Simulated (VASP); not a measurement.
# H (Pm-3m) in VASP: single point with PBE+D3(BJ)

Aim: the single point of H with PBE+D3(BJ).

Program: VASP 6.6.1. These are calculated values, not measurements. Logs are shortened: lines on timing, memory, paths and dates and some standing lists are left out, and cuts for length are marked.

**1. The cell of the first run**

It takes space group Pm-3m (No. 221, cubic). Conventional cell: a = 3.982 Å, b = 3.982 Å, c = 3.982 Å, α = 90.00°, β = 90.00°, γ = 90.00°. Within 3.7 Å of H (site symmetry 4/mmm) lie 8 H at 2.82 Å.

**2. Single point, PBE+D3(BJ)**

INCAR reads:

```
SYSTEM = H
  PREC = Accurate
  ENCUT = 500
  EDIFF = 1E-6
  ISMEAR = -1
  SIGMA = 0.15
  LREAL = .False.
  LASPH = .True.
  NELM = 120
  ALGO = Normal
  ISIF = 2
  LWAVE = .False.
  LCHARG = .False.
  GGA = PE
  IVDW = 12
  NBANDS = 8
  GGA_COMPAT = .False.
```

KPOINTS reads:

```
Automatic mesh
0
Gamma
  6 6 6
  0 0 0
```

POSCAR reads:

```
H
1.0
    3.9816830000      0.0000000000      0.0000000000
    0.0000000000      3.9816830000      0.0000000000
    0.0000000000      0.0000000000      3.9816830000
H
3
Direct
    0.0000000000      0.5000000000      0.0000000000
    0.0000000000      0.0000000000      0.5000000000
    0.5000000000      0.0000000000      0.0000000000
```

Potentials or basis: VASP PAW PBE potentials, release 64 (H).

Command:

```bash
$ cat potpaw_PBE.64/H/POTCAR > POTCAR
$ mpirun -np 1 vasp_std > vasp.out
```

OUTCAR:

```text
SYSTEM = H
   PREC = Accurate
   ENCUT = 500
   EDIFF = 1E-6
   ISMEAR = -1
   LREAL = .False.
   LASPH = .True.
   NELM = 120
   ISIF = 2
   GGA = PE
   IVDW = 12
 IVDW          = 12

 ion  position               nearest neighbor table
   1  0.000  0.500  0.000-
   2  0.000  0.000  0.500-
   3  0.500  0.000  0.000-

  LATTYP: Found a simple cubic cell.
 ALAT       =     3.9816830000

  Lattice vectors:

 A1 = (   3.9816830000,   0.0000000000,   0.0000000000)
 A2 = (   0.0000000000,   3.9816830000,   0.0000000000)
 A3 = (   0.0000000000,   0.0000000000,   3.9816830000)

Analysis of symmetry for initial positions (statically):
=====================================================================
 Subroutine PRICEL returns:
 Original cell was already a primitive cell.

 Routine SETGRP: Setting up the symmetry group for a
 simple cubic supercell.

 Subroutine GETGRP returns: Found 48 space group operations
 (whereof 48 operations were pure point group operations)
 out of a pool of 48 trial point group operations.

The static configuration has the point symmetry O_h .

Analysis of symmetry for dynamics (positions and initial velocities):
=====================================================================
 Subroutine PRICEL returns:
 Original cell was already a primitive cell.

 Routine SETGRP: Setting up the symmetry group for a
 simple cubic supercell.

 Subroutine GETGRP returns: Found 48 space group operations
 (whereof 48 operations were pure point group operations)
 out of a pool of 48 trial point group operations.

The dynamic configuration has the point symmetry O_h .

 Subroutine INISYM returns: Found 48 space group operations
 (whereof 48 operations are pure point group operations),
 and found     1 'primitive' translations

----------------------------------------------------------------------------------------

                                     Primitive cell

  volume of cell :      63.1248

  direct lattice vectors                    reciprocal lattice vectors
     3.981683000  0.000000000  0.000000000     0.251150079  0.000000000  0.000000000
     0.000000000  3.981683000  0.000000000     0.000000000  0.251150079  0.000000000
     0.000000000  0.000000000  3.981683000     0.000000000  0.000000000  0.251150079

  length of vectors
[... 80 lines left out ...]
   LREAL  =      F    real-space projection
   EDIFFG = 0.1E-04   stopping-criterion for IOM
   NSW    =      0    number of steps for IOM
   IBRION =     -1    ionic relax: 0-MD 1-quasi-New 2-CG
   NFREE  =      0    steps in history (QN), initial steepest desc. (CG)
   ISIF   =      2    stress and relaxation
   ISYM   =      2    0-nonsym 1-usesym 2-fastsym
   POTIM  = 0.5000    time-step for ionic-motion
   TEBEG  =    0.0;   TEEND  =   0.0 temperature during run
   PSTRESS=    0.0 pullay stress
   NELECT =       3.0000    total number of electrons
   NUPDOWN=      -1.0000    fix difference up-down
   EMIN   =  10.00;   EMAX   =-10.00  energy-range for DOS
   EFERMI =   0.00;   METHOD = LEGACY
   ISMEAR =    -1;   SIGMA  =   0.15  broadening in eV -4-tet -1-fermi 0-gaus
   EFERMI_NEDOS =   21; number of points for ismear=-14 and -15
   IALGO  =     38    algorithm
   IMIX   =      4    mixing-type and parameters
     AMIX     =   0.40;   BMIX     =  1.00
     AMIX_MAG =   1.60;   BMIX_MAG =  1.00
  volume/ion in A,a.u.               =      21.04       142.00
  Fermi-wavevector in a.u.,A,eV,Ry     =   0.592992  1.120592  4.784340  0.351639
  Thomas-Fermi vector in A             =   1.642019
   LORBIT       =      0    0 simple, 1 ext, 2 COOP (PROOUT), +10 PAW based schemes
   GGA     = PE    functional components
   LHFCALC =     F    Hartree Fock is set to
   AEXX    =    0.0000 exact exchange contribution
   IVDW    =    12    specifies the selected vdW correction
   LEPSILON=     F    determine dielectric tensor
   LRPA    =     F    only Hartree local field effects (RPA)
 non-spin polarized calculation
  energy-cutoff  :      500.00
  volume of cell :       63.12
 maximum number of plane-waves:      1628
 NGX is ok and might be reduce to    30
   NGX = 15   NGY = 15   NGZ = 15

 number of electron       2.9999998 magnetization

 Free energy of the ion-electron system (eV)
  ---------------------------------------------------
  ext. energy  EPLUGINS =         0.00000000
  ---------------------------------------------------
  free energy    TOTEN  =        -2.35726681 eV

  energy without entropy =       -2.18004369  energy(sigma->0) =       -2.26865525

 E-fermi :  -5.1722     XC(G=0):  -5.0997

 val. band max:       -5.1774943392   @ k =   0.5000   0.5000   0.3333
 cond. band min:      -5.1532431337   @ k =   0.5000   0.5000   0.3333
 fundamental gap:      0.0242512054
 Fermi energy:        -5.1722308981

 k-point     1 :       0.0000    0.0000    0.0000
  band No.  band energies     occupation
      1      -8.1349      2.00000
      2      -3.8597      0.00032
      3      -3.8597      0.00032
      4       4.7382      0.00000
      5       4.7382      0.00000
      6       4.7382      0.00000
      7       5.0369      0.00000
      8      10.3359      0.00000
[... 199 lines left out ...]
 k-point    20 :       0.5000    0.5000    0.5000
  band No.  band energies     occupation
      1      -5.0672      0.66349
      2      -5.0672      0.66349
      3      -5.0672      0.66349
      4       1.9448      0.00000
      5       3.0656      0.00000
      6       3.0656      0.00000
      7       3.0656      0.00000
      8       5.1921      0.00000

------------------------ aborting loop because EDIFF is reached ----------------------------------------

 Edisp (eV)   -0.07365

 E8    (eV) :    -0.0134

  FORCE on cell =-STRESS in cart. coord.  units (eV):
  Direction    XX          YY          ZZ          XY          YZ          ZX
  --------------------------------------------------------------------------------------
  -------------------------------------------------------------------------------------
  Total      -2.39232    -2.39232    -2.39232     0.00000    -0.00000     0.00000
  in kB     -60.71966   -60.71966   -60.71966     0.00000    -0.00000     0.00000
  external pressure =      -60.72 kB  Pullay stress =        0.00 kB

 VOLUME and BASIS-vectors are now :
 -----------------------------------------------------------------------------
  energy-cutoff  :      500.00
  volume of cell :       63.12
      direct lattice vectors                 reciprocal lattice vectors
     3.981683000  0.000000000  0.000000000     0.251150079  0.000000000  0.000000000
     0.000000000  3.981683000  0.000000000     0.000000000  0.251150079  0.000000000
     0.000000000  0.000000000  3.981683000     0.000000000  0.000000000  0.251150079

 POSITION                                       TOTAL-FORCE (eV/Angst)
 -----------------------------------------------------------------------------------
      0.00000      1.99084      0.00000         0.000000      0.000000      0.000000
      0.00000      0.00000      1.99084         0.000000      0.000000      0.000000
      1.99084      0.00000      0.00000         0.000000      0.000000      0.000000
 -----------------------------------------------------------------------------------
    total drift:                                0.000000      0.000000      0.000000

  FREE ENERGIE OF THE ION-ELECTRON SYSTEM (eV)
  ---------------------------------------------------
  free  energy   TOTEN  =        -2.4309156904 eV

  energy  without entropy=       -2.2536925703  energy(sigma->0) =       -2.34230413
```

It took 3.4 s on 1 thread of AMD EPYC 9R45 (Zen 5), shared host; peak memory 0.13 GiB.

Results:

* Free energy: -2.4309 eV
* Pressure: -6.1 GPa
* Band gap on the k mesh: zero (an odd number of electrons rules out a gap without spin polarisation)
* Dispersion energy per atom: -0.025 eV

Caveat: three body term missing; the cell stands under tension.
